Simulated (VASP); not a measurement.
# Sb in VASP: single point with PBEsol+D4

Aim: the single point of Sb with PBEsol+D4.

All numbers are computed with VASP 6.6.1; they aren't measurements. Logs are shortened: lines on timing, memory, paths and dates and some standing lists are left out, and cuts for length are marked.

## 1. The cell of the first run

The cell holds a slab with vacuum, 2 atoms: a = 3.966 Å, b = 3.966 Å, c = 25.210 Å, α = 90.00°, β = 90.00°, γ = 120.00°.

## 2. Single point, PBEsol+D4

The input, INCAR:

```
PREC     = Accurate       # precision mode
ENCUT    = 400            # plane-wave cutoff, eV
EDIFF    = 1E-6           # SCF threshold, eV
ISMEAR   = 0              # smearing method
SIGMA    = 0.04           # smearing width, eV
LREAL    = False          # projectors in reciprocal space
LASPH    = True           # aspherical terms in the spheres
NELM     = 120            # most SCF steps
ALGO     = Normal         # electronic algorithm
ISIF     = 2              # what is computed and relaxed
LWAVE    = False          # write WAVECAR
LCHARG   = False          # write CHGCAR
LDIPOL   = True         
IDIPOL   = 3            
DIPOL    = 0.5 0.5 0.663
GGA      = PS             # functional
IVDW     = 13             # dispersion correction
NBANDS   = 12             # bands
GGA_COMPAT= False        
NELMDL   = -8
```

The input, KPOINTS:

```
Automatic mesh
0
Gamma
  12 12 1
```

The input, POSCAR:

```
Sb
1.0
    3.9664110522      0.0000000000      0.0000000000
   -1.9832055261      3.4350127330      0.0000000000
    0.0000000000      0.0000000000     25.2100000000
Sb
2
Direct
    0.3333333333      0.6666666667      0.6301692504
    0.6666666667      0.3333333333      0.6960768192
```

Potentials or basis: VASP PAW PBE potentials, release 64 (Sb).

Run with:

```
> cat potpaw_PBE.64/Sb/POTCAR > POTCAR
> mpirun -np 1 vasp_std > vasp.out
```

OUTCAR:

```text
PREC = Accurate
   ENCUT = 400
   EDIFF = 1E-6
   ISMEAR = 0
   LREAL = False
   LASPH = True
   NELM = 120
   ISIF = 2
   GGA = PS
   IVDW = 13
   NELMDL = -8

 ion  position               nearest neighbor table
   1  0.333  0.667  0.630-   2 2.83   2 2.83   2 2.83
   2  0.667  0.333  0.696-   1 2.83   1 2.83   1 2.83

  LATTYP: Found a hexagonal cell.
 ALAT       =     3.9664110522
 C/A-ratio  =     6.3558717612

  Lattice vectors:

 A1 = (   3.9664110522,   0.0000000000,   0.0000000000)
 A2 = (  -1.9832055261,   3.4350127330,   0.0000000000)
 A3 = (   0.0000000000,   0.0000000000,  25.2100000000)

Analysis of symmetry for initial positions (statically):
=====================================================================
 Subroutine PRICEL returns:
 Original cell was already a primitive cell.

 Routine SETGRP: Setting up the symmetry group for a
 hexagonal supercell.

 Subroutine GETGRP returns: Found 12 space group operations
 (whereof  6 operations were pure point group operations)
 out of a pool of 24 trial point group operations.

The static configuration has the point symmetry C_3v.
 The point group associated with its full space group is D_3d.

Analysis of symmetry for dynamics (positions and initial velocities):
=====================================================================
 Subroutine PRICEL returns:
 Original cell was already a primitive cell.

 Routine SETGRP: Setting up the symmetry group for a
 hexagonal supercell.

 Subroutine GETGRP returns: Found 12 space group operations
 (whereof  6 operations were pure point group operations)
 out of a pool of 24 trial point group operations.

The dynamic configuration has the point symmetry C_3v.
 The point group associated with its full space group is D_3d.

 Subroutine INISYM returns: Found 12 space group operations
 (whereof  6 operations are pure point group operations),
 and found     1 'primitive' translations

----------------------------------------------------------------------------------------

                                     Primitive cell

  volume of cell :     343.4780

  direct lattice vectors                    reciprocal lattice vectors
     3.966411052  0.000000000  0.000000000     0.252117087  0.145559868  0.000000000
    -1.983205526  3.435012733  0.000000000     0.000000000  0.291119736  0.000000000
     0.000000000  0.000000000 25.210000000     0.000000000  0.000000000  0.039666799

  length of vectors
     3.966411052  3.966411052 25.210000000     0.291119736  0.291119736  0.039666799

  position of ions in fractional coordinates (direct lattice)
     0.333333333  0.666666667  0.630169250
     0.666666667  0.333333333  0.696076819

  ion indices of the primitive-cell ions
   primitive index   ion index
                 1           1
                 2           2

----------------------------------------------------------------------------------------

 KPOINTS: Automatic mesh

Automatic generation of k-mesh.
 Grid dimensions read from file:
 generate k-points for:   12   12    1

 Generating k-lattice:

  Cartesian coordinates                     Fractional coordinates (reciprocal lattice)
     0.021009757  0.012129989  0.000000000     0.083333333  0.000000000  0.000000000
     0.000000000  0.024259978  0.000000000     0.000000000  0.083333333  0.000000000
     0.000000000  0.000000000  0.039666799     0.000000000  0.000000000  1.000000000

  Length of vectors
     0.024259978  0.024259978  0.039666799

  Shift w.r.t. Gamma in fractional coordinates (k-lattice)
     0.000000000  0.000000000  0.000000000

 Subroutine IBZKPT returns following result:
 ===========================================

 Found     19 irreducible k-points:

 Following reciprocal coordinates:
            Coordinates               Weight
  0.000000  0.000000  0.000000      1.000000
  0.083333  0.000000  0.000000      6.000000
  0.166667 -0.000000  0.000000      6.000000
  0.250000 -0.000000  0.000000      6.000000
  0.333333 -0.000000  0.000000      6.000000
  0.416667  0.000000  0.000000      6.000000
[... 11 lines left out ...]
  0.333333  0.250000  0.000000     12.000000
  0.333333  0.333333  0.000000      2.000000
   k-points           NKPTS =     19   k-points in BZ     NKDIM =     19   number of bands    NBANDS=     12
   number of dos      NEDOS =    301   number of ions     NIONS =      2
   total plane-waves  NPLWV = 131712
   dimension x,y,z NGX =    28 NGY =   28 NGZ =  168
   dimension x,y,z NGXF=    56 NGYF=   56 NGZF=  336
   ions per type =               2
   NGX,Y,Z   is equivalent  to a cutoff of  11.74, 11.74, 11.08 a.u.
   NGXF,Y,Z  is equivalent  to a cutoff of  23.47, 23.47, 22.16 a.u.
 SYSTEM =  unknown system
   PREC   = accura    normal or accurate (medium, high low for compatibility)
   ISTART =      0    job   : 0-new  1-cont  2-samecut
   ICHARG =      2    charge: 1-file 2-atom 10-const
   ISPIN  =      1    spin polarized calculation?
   LNONCOLLINEAR =      F non collinear calculations
   LSORBIT =      F    spin-orbit coupling
   LASPH  =      T    aspherical Exc in radial PAW
   ENCUT  =  400.0 eV  29.40 Ry    5.42 a.u.   6.47  6.47 41.11*2*pi/ulx,y,z
   NELM   =    120;   NELMIN=  2; NELMDL= -8     # of ELM steps
   EDIFF  = 0.1E-05   stopping-criterion for ELM
   LREAL  =      F    real-space projection
   EDIFFG = 0.1E-04   stopping-criterion for IOM
   NSW    =      0    number of steps for IOM
   IBRION =     -1    ionic relax: 0-MD 1-quasi-New 2-CG
   NFREE  =      0    steps in history (QN), initial steepest desc. (CG)
   ISIF   =      2    stress and relaxation
   ISYM   =      2    0-nonsym 1-usesym 2-fastsym
   POTIM  = 0.5000    time-step for ionic-motion
   TEBEG  =    0.0;   TEEND  =   0.0 temperature during run
   PSTRESS=    0.0 pullay stress
   NELECT =      10.0000    total number of electrons
   NUPDOWN=      -1.0000    fix difference up-down
   EMIN   =  10.00;   EMAX   =-10.00  energy-range for DOS
   EFERMI =   0.00;   METHOD = LEGACY
   ISMEAR =     0;   SIGMA  =   0.04  broadening in eV -4-tet -1-fermi 0-gaus
   EFERMI_NEDOS =   21; number of points for ismear=-14 and -15
   IALGO  =     38    algorithm
   IMIX   =      4    mixing-type and parameters
     AMIX     =   0.40;   BMIX     =  1.00
     AMIX_MAG =   1.60;   BMIX_MAG =  1.00
  volume/ion in A,a.u.               =     171.74      1158.95
  Fermi-wavevector in a.u.,A,eV,Ry     =   0.503626  0.951716  3.450976  0.253640
  Thomas-Fermi vector in A             =   1.513241
   LORBIT       =      0    0 simple, 1 ext, 2 COOP (PROOUT), +10 PAW based schemes
   GGA     = PS    functional components
   LHFCALC =     F    Hartree Fock is set to
   AEXX    =    0.0000 exact exchange contribution
   IVDW    =    13    specifies the selected vdW correction
   LEPSILON=     F    determine dielectric tensor
   LRPA    =     F    only Hartree local field effects (RPA)
 non-spin polarized calculation
 Gauss-broadening in eV      SIGMA  =   0.04
  energy-cutoff  :      400.00
  volume of cell :      343.48
 maximum number of plane-waves:      6299
 NGX is ok and might be reduce to    28

 dipolmoment           0.000000      0.000000     -0.000000 electrons x Angstroem

 number of electron      10.0000001 magnetization

 dipolmoment           0.000000      0.000000      0.000007 electrons x Angstroem

 Free energy of the ion-electron system (eV)
  ---------------------------------------------------
  ext. energy  EPLUGINS =         0.00000000
  ---------------------------------------------------
  free energy    TOTEN  =        -8.72062658 eV

  energy without entropy =       -8.72062658  energy(sigma->0) =       -8.72062658

 E-fermi :  -2.3394     XC(G=0):  -2.2206

 val. band max:       -2.5711835119   @ k =   0.0000   0.0000   0.0000
 cond. band min:      -1.6402253807   @ k =   0.3333  -0.0000   0.0000
 fundamental gap:      0.9309581312
 Fermi energy:        -2.3394118089

 k-point     1 :       0.0000    0.0000    0.0000
  band No.  band energies     occupation
      1     -14.6222      2.00000
      2      -9.3466      2.00000
      3      -3.7314      2.00000
      4      -2.5712      2.00000
      5      -2.5712      2.00000
      6      -0.8021      0.00000
      7       0.2403      0.00000
      8       0.2403      0.00000
      9       1.4744      0.00000
     10       1.7552      0.00000
     11       2.2133      0.00000
     12       2.5072      0.00000

 k-point     2 :       0.0833    0.0000    0.0000
  band No.  band energies     occupation
      1     -14.5397      2.00000
      2      -9.3222      2.00000
      3      -3.6834      2.00000
      4      -3.4020      2.00000
      5      -2.7744      2.00000
      6      -0.3747      0.00000
      7       0.1942      0.00000
      8       0.4260      0.00000
      9       1.6038      0.00000
     10       1.8434      0.00000
     11       2.2991      0.00000
     12       2.6005      0.00000

 k-point     3 :       0.1667   -0.0000    0.0000
  band No.  band energies     occupation
      1     -14.2944      2.00000
      2      -9.2835      2.00000
      3      -4.6611      2.00000
      4      -3.5686      2.00000
      5      -3.2156      2.00000
      6      -0.9090      0.00000
      7       0.7600      0.00000
      8       0.8276      0.00000
      9       1.8748      0.00000
     10       2.1240      0.00000
     11       2.5503      0.00000
     12       2.8579      0.00000

 k-point     4 :       0.2500   -0.0000    0.0000
  band No.  band energies     occupation
      1     -13.8949      2.00000
      2      -9.3569      2.00000
      3      -5.6830      2.00000
      4      -3.6749      2.00000
      5      -3.5152      2.00000
      6      -1.4831      0.00000
      7       0.7985      0.00000
      8       0.9517      0.00000
      9       2.0872      0.00000
     10       2.5302      0.00000
     11       2.9530      0.00000
     12       3.2441      0.00000

 k-point     5 :       0.3333   -0.0000    0.0000
  band No.  band energies     occupation
      1     -13.3639      2.00000
      2      -9.7344      2.00000
      3      -6.1774      2.00000
      4      -4.0454      2.00000
      5      -3.7656      2.00000
      6      -1.6402      0.00000
      7       0.2456      0.00000
      8       0.9674      0.00000
      9       2.5728      0.00000
     10       2.7478      0.00000
     11       3.3672      0.00000
     12       3.7735      0.00000
[... 153 lines left out ...]
      1     -12.1791      2.00000
      2     -10.8504      2.00000
      3      -6.2138      2.00000
      4      -5.1014      2.00000
      5      -4.4852      2.00000
      6      -0.9607      0.00000
      7       0.2884      0.00000
      8       0.4159      0.00000
      9       2.6278      0.00000
     10       4.4613      0.00000
     11       4.6770      0.00000
     12       4.7870      0.00000

 k-point    17 :       0.2500    0.2500    0.0000
  band No.  band energies     occupation
      1     -12.5743      2.00000
      2     -10.3682      2.00000
      3      -6.1164      2.00000
      4      -5.6189      2.00000
      5      -3.9843      2.00000
      6      -0.9939      0.00000
      7      -0.1561      0.00000
      8       1.3187      0.00000
      9       3.5300      0.00000
     10       3.6363      0.00000
     11       4.1093      0.00000
     12       4.1714      0.00000

 k-point    18 :       0.3333    0.2500    0.0000
  band No.  band energies     occupation
      1     -12.0029      2.00000
      2     -10.9258      2.00000
      3      -6.4926      2.00000
      4      -5.1982      2.00000
      5      -4.4220      2.00000
      6      -1.3664      0.00000
      7       0.3495      0.00000
      8       1.0004      0.00000
      9       3.6246      0.00000
     10       4.0667      0.00000
     11       4.4666      0.00000
     12       5.0145      0.00000

 k-point    19 :       0.3333    0.3333    0.0000
  band No.  band energies     occupation
      1     -11.4460      2.00000
      2     -11.4460      2.00000
      3      -6.6955      2.00000
      4      -4.7939      2.00000
      5      -4.7939      2.00000
      6      -1.6078      0.00000
      7       0.7862      0.00000
      8       0.7862      0.00000
      9       3.7904      0.00000
     10       4.8815      0.00000
     11       4.8815      0.00000
     12       5.2707      0.00000

------------------------ aborting loop because EDIFF is reached ----------------------------------------

 vacuum level on the upper side and lower side of the slab       (xc-potential included)        -0.007        -0.008

  DFT-D4 for vdW energy calculation

  Edisp (eV):   -0.27482

  FORCE on cell =-STRESS in cart. coord.  units (eV):
  Direction    XX          YY          ZZ          XY          YZ          ZX
  --------------------------------------------------------------------------------------
  -------------------------------------------------------------------------------------
  Total       0.53428     0.53428     0.20724     0.00000     0.00000     0.00000
  in kB       2.49217     2.49217     0.96668     0.00000     0.00000     0.00000
  external pressure =        1.98 kB  Pullay stress =        0.00 kB

 VOLUME and BASIS-vectors are now :
 -----------------------------------------------------------------------------
  energy-cutoff  :      400.00
  volume of cell :      343.48
      direct lattice vectors                 reciprocal lattice vectors
     3.966411052  0.000000000  0.000000000     0.252117087  0.145559868  0.000000000
    -1.983205526  3.435012733  0.000000000     0.000000000  0.291119736  0.000000000
     0.000000000  0.000000000 25.210000000     0.000000000  0.000000000  0.039666799

 POSITION                                       TOTAL-FORCE (eV/Angst)
 -----------------------------------------------------------------------------------
     -0.00000      2.29001     15.88657         0.000000     -0.000000     -0.126271
      1.98321      1.14500     17.54810        -0.000000      0.000000      0.126271
 -----------------------------------------------------------------------------------
    total drift:                                0.000000      0.000000      0.000036

  FREE ENERGIE OF THE ION-ELECTRON SYSTEM (eV)
  ---------------------------------------------------
  free  energy   TOTEN  =        -8.9954424189 eV

  energy  without entropy=       -8.9954424189  energy(sigma->0) =       -8.99544242

 vacuum level on the upper side and lower side of the slab         1.978         1.978
```

Run time: 2 min. Hardware: 1 thread of Intel Xeon 8481C, shared host; peak memory 0.35 GiB.

What came out:

- Free energy: -8.9954 eV
- Largest force: 0.126 eV/Å
- Band gap on the k mesh: 0.93 eV (least direct gap 1.77 eV)
- Dispersion energy per atom: -0.137 eV

Forces on the atoms (eV/Å):
```
Sb   0.000  0.000 -0.126
Sb   0.000  0.000  0.126
```

Caveat: the PAW data sets were made with another functional, which shifts forces and pressure a little; spin-orbit coupling is left out, which moves the levels of the heavy elements.
